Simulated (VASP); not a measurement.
Wanted: the native input for a VASP 6.6.1 run.

| Property | Result |
| --- | --- |
| Task | single point |
| Functional | PBEsol |
| Potentials or basis | VASP PAW PBE potentials, release 64 (Te, Sn_d) |
| Cutoff | 500 eV |
| k mesh | 11 × 11 × 11 |
| Occupations | gaussian, width 0.02 eV |
| Spin | no spin polarisation |
| Dipole correction | no |
| Further INCAR settings | ALGO = Normal; EDIFF = 1e-06; NBANDS = 17 |

The structure of SnTe lies in POSCAR:

```
SnTe
1.0
    0.0000000000      3.1820485636      3.1820485636
    3.1820485636      0.0000000000      3.1820485636
    3.1820485636      3.1820485636      0.0000000000
Te Sn
1 1
Direct
    0.5000000000      0.5000000000      0.5000000000
    0.0000000000      0.0000000000      0.0000000000
```

One way to write it, as run:

INCAR

```
ALGO = Normal
EDIFF = 1E-6
ENCUT = 500
GGA = PS
GGA_COMPAT = F
ISIF = 2
ISMEAR = 0
LASPH = T
LCHARG = F
LREAL = F
LWAVE = F
NBANDS = 17
NELM = 120
PREC = Accurate
SIGMA = 0.02
```

KPOINTS

```
k-points
0
Gamma
  11 11 11
```

Potentials or basis: VASP PAW PBE potentials, release 64 (Te, Sn_d).

Run with:

```console
$ cat potpaw_PBE.64/Te/POTCAR potpaw_PBE.64/Sn_d/POTCAR > POTCAR
$ mpirun -np 1 vasp_std > vasp.out
```

Results of the run:

```yaml
Pressure: -1.6 GPa
```

Caveat: the PAW data sets were made with another functional, which shifts forces and pressure a little.

It took 51 s on 1 thread of Intel Xeon 8481C, on a shared host, peak memory 0.23 GiB.
